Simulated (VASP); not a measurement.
# AgCl in VASP: relaxation of the atoms with PBE+D3(BJ)

Aim: the relaxation of the atoms of AgCl with PBE+D3(BJ).

Program: VASP 6.6.1. These are calculated values, not measurements. Logs are shortened: lines on timing, memory, paths and dates and some standing lists are left out, and cuts for length are marked.

### Step 1. The cell of the first run

The cell holds a slab with vacuum, 24 atoms: a = 7.793 Å, b = 7.793 Å, c = 21.511 Å, α = 90.00°, β = 90.00°, γ = 90.00°.

### Step 2. Relaxation of the atoms, PBE+D3(BJ)

INCAR reads:

```
  PREC = Accurate
  ENCUT = 520
  EDIFF = 1E-7
  ISMEAR = 0
  SIGMA = 0.05
  LREAL = Auto
  LASPH = T
  NELM = 60
  ALGO = Normal
  ISIF = 2
  LWAVE = F
  LCHARG = F
  LDIPOL = T
  IDIPOL = 3
  DIPOL = 0.5 0.5 0.500
  GGA = PE
  IVDW = 12
  IBRION = 2
  NSW = 90
  EDIFFG = -0.03
  LUSENCCL = F
```

KPOINTS reads:

```
Automatic mesh
0
Gamma
  2 2 1
```

POSCAR reads:

```
AgCl
1.0
    7.7932493107      0.0000000000      0.0000000000
    0.0000000000      7.7932493107      0.0000000000
    0.0000000000      0.0000000000     21.5106594351
Ag Cl
12 12
Selective dynamics
Direct
    0.5000000000      0.5000000000      0.3719086355  F F F
    0.5000000000      0.0000000000      0.3719086355  F F F
    0.0000000000      0.5000000000      0.3719086355  F F F
    0.0000000000      0.0000000000      0.3719086355  F F F
    0.7500000000      0.7500000000      0.5000000000  T T T
    0.7500000000      0.2500000000      0.5000000000  T T T
    0.2500000000      0.7500000000      0.5000000000  T T T
    0.2500000000      0.2500000000      0.5000000000  T T T
    0.0000000000      0.0000000000      0.6280913645  T T T
    0.0000000000      0.5000000000      0.6280913645  T T T
    0.5000000000      0.0000000000      0.6280913645  T T T
    0.5000000000      0.5000000000      0.6280913645  T T T
    0.2500000000      0.2500000000      0.3719086355  F F F
    0.2500000000      0.7500000000      0.3719086355  F F F
    0.7500000000      0.2500000000      0.3719086355  F F F
    0.7500000000      0.7500000000      0.3719086355  F F F
    0.5000000000      0.5000000000      0.5000000000  T T T
    0.5000000000      0.0000000000      0.5000000000  T T T
    0.0000000000      0.5000000000      0.5000000000  T T T
    0.0000000000      0.0000000000      0.5000000000  T T T
    0.7500000000      0.7500000000      0.6280913645  T T T
    0.7500000000      0.2500000000      0.6280913645  T T T
    0.2500000000      0.7500000000      0.6280913645  T T T
    0.2500000000      0.2500000000      0.6280913645  T T T
```

Potentials or basis: VASP PAW PBE potentials, release 64 (Ag, Cl).

Command:

```
cat potpaw_PBE.64/Ag/POTCAR potpaw_PBE.64/Cl/POTCAR > POTCAR
mpirun -np 1 vasp_std > vasp.out
```

OUTCAR:

```text
PREC = Accurate
   ENCUT = 520
   EDIFF = 1E-7
   ISMEAR = 0
   LREAL = Auto
   LASPH = T
   NELM = 60
   ISIF = 2
   GGA = PE
   IVDW = 12
   IBRION = 2
   NSW = 90
   EDIFFG = -0.03
 IVDW          = 12

 ion  position               nearest neighbor table
   1  0.500  0.500  0.372-  13 2.76  14 2.76  15 2.76  16 2.76  17 2.76
   2  0.500  0.000  0.372-  13 2.76  14 2.76  15 2.76  16 2.76  18 2.76
   3  0.000  0.500  0.372-  13 2.76  14 2.76  15 2.76  16 2.76  19 2.76
   4  0.000  0.000  0.372-  13 2.76  14 2.76  15 2.76  16 2.76  20 2.76
   5  0.750  0.750  0.500-  17 2.76  18 2.76  19 2.76  20 2.76  16 2.76  21 2.76
   6  0.750  0.250  0.500-  17 2.76  18 2.76  19 2.76  20 2.76  15 2.76  22 2.76
   7  0.250  0.750  0.500-  17 2.76  18 2.76  19 2.76  20 2.76  14 2.76  23 2.76
   8  0.250  0.250  0.500-  17 2.76  18 2.76  19 2.76  20 2.76  13 2.76  24 2.76
   9  0.000  0.000  0.628-  21 2.76  22 2.76  23 2.76  24 2.76  20 2.76
  10  0.000  0.500  0.628-  21 2.76  22 2.76  23 2.76  24 2.76  19 2.76
  11  0.500  0.000  0.628-  21 2.76  22 2.76  23 2.76  24 2.76  18 2.76
  12  0.500  0.500  0.628-  21 2.76  22 2.76  23 2.76  24 2.76  17 2.76
  13  0.250  0.250  0.372-   1 2.76   2 2.76   3 2.76   4 2.76   8 2.76
  14  0.250  0.750  0.372-   1 2.76   2 2.76   3 2.76   4 2.76   7 2.76
  15  0.750  0.250  0.372-   1 2.76   2 2.76   3 2.76   4 2.76   6 2.76
  16  0.750  0.750  0.372-   1 2.76   2 2.76   3 2.76   4 2.76   5 2.76
  17  0.500  0.500  0.500-   5 2.76   6 2.76   7 2.76   8 2.76   1 2.76  12 2.76
[... 14 lines left out ...]
 A1 = (   7.7932493107,   0.0000000000,   0.0000000000)
 A2 = (   0.0000000000,   7.7932493107,   0.0000000000)
 A3 = (   0.0000000000,   0.0000000000,  21.5106594351)

Analysis of symmetry for initial positions (statically):
=====================================================================
 Subroutine PRICEL returns following result:

  LATTYP: Found a simple tetragonal cell.
 ALAT       =     3.8966246554
 C/A-ratio  =     5.5203313990
[... 12 lines left out ...]
 Subroutine GETGRP returns: Found 16 space group operations
 (whereof 16 operations were pure point group operations)
 out of a pool of 16 trial point group operations.

The static configuration has the point symmetry D_4h.

Analysis of symmetry for dynamics (positions and initial velocities):
=====================================================================
 Subroutine PRICEL returns following result:

  LATTYP: Found a simple tetragonal cell.
 ALAT       =     3.8966246554
 C/A-ratio  =     5.5203313990
[... 12 lines left out ...]
 Subroutine GETGRP returns: Found 16 space group operations
 (whereof 16 operations were pure point group operations)
 out of a pool of 16 trial point group operations.

The dynamic configuration has the point symmetry D_4h.

Analysis of constrained symmetry for selective dynamics:
=====================================================================
 Subroutine PRICEL returns following result:

  LATTYP: Found a simple tetragonal cell.
 ALAT       =     3.8966246554
 C/A-ratio  =     5.5203313990
[... 12 lines left out ...]
 Subroutine GETGRP returns: Found  8 space group operations
 (whereof  8 operations were pure point group operations)
 out of a pool of 16 trial point group operations.

The constrained configuration has the point symmetry C_4v.

 Subroutine INISYM returns: Found  8 space group operations
 (whereof  8 operations are pure point group operations),
 and found     4 'primitive' translations

----------------------------------------------------------------------------------------

                                     Primitive cell

  volume of cell :     326.6110

  direct lattice vectors                    reciprocal lattice vectors
     3.896624655  0.000000000  0.000000000     0.256632365  0.000000000  0.000000000
     0.000000000  3.896624655  0.000000000     0.000000000  0.256632365  0.000000000
     0.000000000  0.000000000 21.510659435     0.000000000  0.000000000  0.046488579

  length of vectors
     3.896624655  3.896624655 21.510659435     0.256632365  0.256632365  0.046488579

  position of ions in fractional coordinates (direct lattice)
     0.000000000  0.000000000  0.371908635
     0.500000000  0.500000000  0.500000000
     0.000000000  0.000000000  0.628091365
     0.500000000  0.500000000  0.371908635
     0.000000000  0.000000000  0.500000000
     0.500000000  0.500000000  0.628091365

  ion indices of the primitive-cell ions
   primitive index   ion index
                 1           1
                 2           5
                 3          12
                 4          13
                 5          17
                 6          21

----------------------------------------------------------------------------------------

 KPOINTS: Automatic mesh

Automatic generation of k-mesh.
 Grid dimensions read from file:
 generate k-points for:    2    2    1

 Generating k-lattice:

  Cartesian coordinates                     Fractional coordinates (reciprocal lattice)
     0.064158091  0.000000000  0.000000000     0.500000000  0.000000000  0.000000000
     0.000000000  0.064158091  0.000000000     0.000000000  0.500000000  0.000000000
     0.000000000  0.000000000  0.046488579     0.000000000  0.000000000  1.000000000

  Length of vectors
     0.064158091  0.064158091  0.046488579

  Shift w.r.t. Gamma in fractional coordinates (k-lattice)
     0.000000000  0.000000000  0.000000000

 Subroutine IBZKPT returns following result:
 ===========================================

 Found      3 irreducible k-points:

 Following reciprocal coordinates:
            Coordinates               Weight
  0.000000  0.000000  0.000000      1.000000
  0.500000  0.000000  0.000000      2.000000
  0.500000  0.500000  0.000000      1.000000
   k-points           NKPTS =      3   k-points in BZ     NKDIM =      3   number of bands    NBANDS=    129
   number of dos      NEDOS =    301   number of ions     NIONS =     24
   total plane-waves  NPLWV = 576000
   dimension x,y,z NGX =    60 NGY =   60 NGZ =  160
   dimension x,y,z NGXF=   120 NGYF=  120 NGZF=  320
   ions per type =              12  12
   NGX,Y,Z   is equivalent  to a cutoff of  12.80, 12.80, 12.37 a.u.
   NGXF,Y,Z  is equivalent  to a cutoff of  25.60, 25.60, 24.73 a.u.
 SYSTEM =  unknown system
   PREC   = accura    normal or accurate (medium, high low for compatibility)
   ISTART =      0    job   : 0-new  1-cont  2-samecut
   ICHARG =      2    charge: 1-file 2-atom 10-const
   ISPIN  =      1    spin polarized calculation?
   LNONCOLLINEAR =      F non collinear calculations
   LSORBIT =      F    spin-orbit coupling
   LASPH  =      T    aspherical Exc in radial PAW
   ENCUT  =  520.0 eV  38.22 Ry    6.18 a.u.  14.49 14.49 40.00*2*pi/ulx,y,z
   NELM   =     60;   NELMIN=  2; NELMDL= -5     # of ELM steps
   EDIFF  = 0.1E-06   stopping-criterion for ELM
   LREAL  =      T    real-space projection
   EDIFFG = -.3E-01   stopping-criterion for IOM
   NSW    =     90    number of steps for IOM
   IBRION =      2    ionic relax: 0-MD 1-quasi-New 2-CG
   NFREE  =      1    steps in history (QN), initial steepest desc. (CG)
   ISIF   =      2    stress and relaxation
   ISYM   =      2    0-nonsym 1-usesym 2-fastsym
   POTIM  = 0.5000    time-step for ionic-motion
   TEBEG  =    0.0;   TEEND  =   0.0 temperature during run
   PSTRESS=    0.0 pullay stress
   NELECT =     216.0000    total number of electrons
   NUPDOWN=      -1.0000    fix difference up-down
   EMIN   =  10.00;   EMAX   =-10.00  energy-range for DOS
   EFERMI =   0.00;   METHOD = LEGACY
   ISMEAR =     0;   SIGMA  =   0.05  broadening in eV -4-tet -1-fermi 0-gaus
   EFERMI_NEDOS =   21; number of points for ismear=-14 and -15
   IALGO  =     38    algorithm
   IMIX   =      4    mixing-type and parameters
     AMIX     =   0.40;   BMIX     =  1.00
     AMIX_MAG =   1.60;   BMIX_MAG =  1.00
  volume/ion in A,a.u.               =      54.44       367.35
  Fermi-wavevector in a.u.,A,eV,Ry     =   0.898523  1.697962 10.984573  0.807343
  Thomas-Fermi vector in A             =   2.021243
   LORBIT       =      0    0 simple, 1 ext, 2 COOP (PROOUT), +10 PAW based schemes
   GGA     = PE    functional components
   LHFCALC =     F    Hartree Fock is set to
   AEXX    =    0.0000 exact exchange contribution
   IVDW    =    12    specifies the selected vdW correction
   LEPSILON=     F    determine dielectric tensor
   LRPA    =     F    only Hartree local field effects (RPA)
 conjugate gradient relaxation of ions
 non-spin polarized calculation
 Gauss-broadening in eV      SIGMA  =   0.05
  energy-cutoff  :      520.00
  volume of cell :     1306.44
 maximum number of plane-waves:     35239
 NGX is ok and might be reduce to    60

 dipolmoment           0.000000      0.000000     -0.000000 electrons x Angstroem

--------------------------------------- Ionic step        1  -------------------------------------------

 number of electron     216.0000020 magnetization

 Free energy of the ion-electron system (eV)
  ---------------------------------------------------
  ext. energy  EPLUGINS =         0.00000000
  ---------------------------------------------------
  free energy    TOTEN  =       -63.77677970 eV

  energy without entropy =      -63.77677970  energy(sigma->0) =      -63.77677970

------------------------ aborting loop because EDIFF is reached ----------------------------------------

 vacuum level on the upper side and lower side of the slab       (xc-potential included)        -0.055        -0.055

 Edisp (eV)   -6.08259

 E8    (eV) :    -2.5364

  FORCE on cell =-STRESS in cart. coord.  units (eV):
  Direction    XX          YY          ZZ          XY          YZ          ZX
  --------------------------------------------------------------------------------------
  -------------------------------------------------------------------------------------
  Total      -6.35299    -6.35299     0.80827     0.00000    -0.00000     0.00000
  in kB      -7.79108    -7.79108     0.99123     0.00000    -0.00000     0.00000
  external pressure =       -4.86 kB  Pullay stress =        0.00 kB
[... 479 lines left out ...]
--------------------------------------- Ionic step        9  -------------------------------------------

 number of electron     216.0000042 magnetization

 dipolmoment           0.000000      0.000000      0.085276 electrons x Angstroem

 Free energy of the ion-electron system (eV)
  ---------------------------------------------------
  ext. energy  EPLUGINS =         0.00000000
  ---------------------------------------------------
  free energy    TOTEN  =       -63.83911998 eV

  energy without entropy =      -63.83911998  energy(sigma->0) =      -63.83911998

 E-fermi :  -1.4553     XC(G=0):  -4.4220

 val. band max:       -1.7435577090   @ k =   0.0000   0.0000   0.0000
 cond. band min:      -0.6453191246   @ k =   0.0000   0.0000   0.0000
 fundamental gap:      1.0982385844
 Fermi energy:        -1.4552893725

 k-point     1 :       0.0000    0.0000    0.0000
  band No.  band energies     occupation
      1     -16.8647      2.00000
      2     -16.5914      2.00000
      3     -16.5914      2.00000
      4     -16.5379      2.00000
      5     -16.5225      2.00000
      6     -16.4303      2.00000
[... 358 lines left out ...]
    119       2.7719      0.00000
    120       2.7719      0.00000
 [bands above 120 left out]

------------------------ aborting loop because EDIFF is reached ----------------------------------------

 vacuum level on the upper side and lower side of the slab       (xc-potential included)         0.017        -0.235

 Edisp (eV)   -6.07700

 E8    (eV) :    -2.5351

  FORCE on cell =-STRESS in cart. coord.  units (eV):
  Direction    XX          YY          ZZ          XY          YZ          ZX
  --------------------------------------------------------------------------------------
  -------------------------------------------------------------------------------------
  Total      -6.75002    -6.75002     0.27650     0.00000    -0.00000     0.00000
  in kB      -8.27798    -8.27798     0.33909     0.00000    -0.00000     0.00000
  external pressure =       -5.41 kB  Pullay stress =        0.00 kB
[... 39 lines left out ...]
  FREE ENERGIE OF THE ION-ELECTRON SYSTEM (eV)
  ---------------------------------------------------
  free  energy   TOTEN  =       -69.9161185932 eV

  energy  without entropy=      -69.9161185932  energy(sigma->0) =      -69.91611859

 reached required accuracy - stopping structural energy minimisation

 vacuum level on the upper side and lower side of the slab         3.645         3.388
```

Run time: 17 min. Hardware: 1 × NVIDIA H100 80GB with 1 thread of AMD EPYC 7R13 (Zen 3), shared host; peak memory 2 GiB.

Results:

```yaml
Free_energy: -69.9161 eV
Energy_gained_by_relaxing: 2.4 meV/atom
Ionic_steps: 9
Band_gap_on_the_k_mesh: 1.10 eV
Dispersion_energy_per_atom: -0.253 eV
```

The path:
| step | energy change (eV) | largest force on free atoms (eV/Å) | pressure (GPa) |
| --- | --- | --- | --- |
| 1 | 0.0000 | 0.2003 | -0.49 |
| 2 | -0.0112 | 0.1733 | -0.49 |
| 3 | -0.0352 | 0.0959 | -0.50 |
| 4 | -0.0404 | 0.1264 | -0.53 |
| 5 | -0.0450 | 0.0997 | -0.52 |
| 6 | -0.0505 | 0.0764 | -0.53 |
| 7 | -0.0554 | 0.0381 | -0.54 |
| 8 | -0.0556 | 0.0402 | -0.54 |
| 9 | -0.0567 | 0.0219 | -0.54 |

Final structure:
```yaml
crystal:
  lattice:
    - [7.79325, 0.00000, 0.00000]
    - [0.00000, 7.79325, 0.00000]
    - [0.00000, 0.00000, 21.51066]
  atoms:
    - { symbol: Ag, position: [0.50000, 0.50000, 0.37191] }
    - { symbol: Ag, position: [0.50000, 0.00000, 0.37191] }
    - { symbol: Ag, position: [0.00000, 0.50000, 0.37191] }
    - { symbol: Ag, position: [0.00000, 0.00000, 0.37191] }
    - { symbol: Ag, position: [0.75000, 0.75000, 0.50203] }
    - { symbol: Ag, position: [0.75000, 0.25000, 0.50203] }
    - { symbol: Ag, position: [0.25000, 0.75000, 0.50203] }
    - { symbol: Ag, position: [0.25000, 0.25000, 0.50203] }
    - { symbol: Ag, position: [0.00000, 0.00000, 0.62514] }
    - { symbol: Ag, position: [0.00000, 0.50000, 0.62514] }
    - { symbol: Ag, position: [0.50000, 0.00000, 0.62514] }
    - { symbol: Ag, position: [0.50000, 0.50000, 0.62514] }
    - { symbol: Cl, position: [0.25000, 0.25000, 0.37191] }
    - { symbol: Cl, position: [0.25000, 0.75000, 0.37191] }
    - { symbol: Cl, position: [0.75000, 0.25000, 0.37191] }
    - { symbol: Cl, position: [0.75000, 0.75000, 0.37191] }
    - { symbol: Cl, position: [0.50000, 0.50000, 0.49912] }
    - { symbol: Cl, position: [0.50000, 0.00000, 0.49912] }
    - { symbol: Cl, position: [0.00000, 0.50000, 0.49912] }
    - { symbol: Cl, position: [0.00000, 0.00000, 0.49912] }
    - { symbol: Cl, position: [0.75000, 0.75000, 0.63249] }
    - { symbol: Cl, position: [0.75000, 0.25000, 0.63249] }
    - { symbol: Cl, position: [0.25000, 0.75000, 0.63249] }
    - { symbol: Cl, position: [0.25000, 0.25000, 0.63249] }
```

Levels at points of the mesh, in eV from the valence-band top:
| k point | band 104 | band 105 | band 106 | band 107 | band 108 | band 109 | band 110 | band 111 | band 112 | band 113 |
| --- | --- | --- | --- | --- | --- | --- | --- | --- | --- | --- |
| (0.00, 0.00, 0.00) | -0.06 | 0.00 | 0.00 | 0.00 | 0.00 | 1.10 | 2.01 | 2.26 | 2.77 | 2.95 |
| (0.50, 0.00, 0.00) | -0.83 | -0.81 | -0.81 | -0.79 | -0.79 | 2.60 | 2.60 | 3.03 | 3.03 | 3.44 |
| (0.50, 0.50, 0.00) | -0.67 | -0.50 | -0.50 | -0.50 | -0.50 | 3.49 | 3.49 | 3.49 | 3.49 | 3.87 |
